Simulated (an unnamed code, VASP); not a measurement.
One calculation of CaScB2, two programs

Contents of INCAR:

```
SYSTEM = CaScB2
PREC = Accurate
ENCUT = 520
EDIFF = 1E-7
ISMEAR = 0
SIGMA = 0.1
LREAL = .FALSE.
LASPH = .TRUE.
NELM = 80
ALGO = Normal
ISIF = 2
LWAVE = .FALSE.
LCHARG = .TRUE.
GGA = PE
LELF = .TRUE.
LVHAR = .TRUE.
NBANDS = 22
```

KPOINTS

```
regular mesh
0
G
  4 4 6
  0 0 0
```

The input POSCAR:

```
CaScB2
1.0
    4.5005291500      0.0000000000      0.0000000000
    0.0000000000      4.5005291500      0.0000000000
    0.0000000000      0.0000000000      3.1823546800
Ca Sc B
1 1 2
Direct
    0.5000000000      0.5000000000      0.5000000000
    0.0000000000      0.0000000000      0.5000000000
    0.0000000000      0.5000000000      0.0000000000
    0.5000000000      0.0000000000      0.0000000000
```

Input for the unnamed code:

```yaml
crystal:
  lattice:
    - [4.50052915, 0.0, 0.0]
    - [0.0, 4.50052915, 0.0]
    - [0.0, 0.0, 3.18235468]
  atoms:
    - { symbol: Ca, position: [0.5, 0.5, 0.5] }
    - { symbol: Sc, position: [0.0, 0.0, 0.5] }
    - { symbol: B, position: [0.0, 0.5, 0.0] }
    - { symbol: B, position: [0.5, 0.0, 0.0] }
basis:
  ecutwfc: 420
kpoints:
  mp_grid: { grid: [4, 4, 6] }
hamiltonian:
  xc: pbe
scf:
  occupations: { method: gaussian, width: 0.1 }
  lower_state_search: "off"
output:
  forces: true
  stress: true
  eigenvalues: true
```

Alike in both runs: task single point; functional PBE; k mesh 4 × 4 × 6; occupations gaussian, width 0.1 eV; no spin polarisation.

|  | VASP | unnamed code |
| --- | --- | --- |
| version | VASP 6.6.1 | unnamed code |
| potentials or method | VASP PAW PBE potentials, release 64 (Ca_sv, Sc_sv, B) | scalar-relativistic, plane waves, PAW |
| plane-wave cutoff (eV) | 520 | 420 |
| valence electrons in the cell | 27 | 27 |

VASP gave:

| Item | Value |
| --- | --- |
| gap on the k mesh at the Fermi level (eV) | none |
| pressure (GPa) | -5.5 |
| traceless stress, the component that is largest in VASP (GPa) | 0.27 |

Question: What did the unnamed code give for the same quantities?

Answer: gap on the k mesh at the Fermi level (eV): none; pressure (GPa): -5.7; traceless stress, the component that is largest in VASP (GPa): 0.28.

A gap of «none» marks a metal or a gap that the smearing closes.

Time and hardware:

- unnamed code: 2.1 s of wall time on 1 thread of an Intel Xeon Platinum 8259CL (Skylake/Cascade Lake), started by `dft run input.yaml --threads 1 --pin off --max-ram 2048MiB --backend cpu --events-out ev --progress --plain --runs-dir out`.

Each run was timed once on a host shared with other jobs, which can slow it. A run may also have computed things that aren't shown. The unnamed code was a development build.
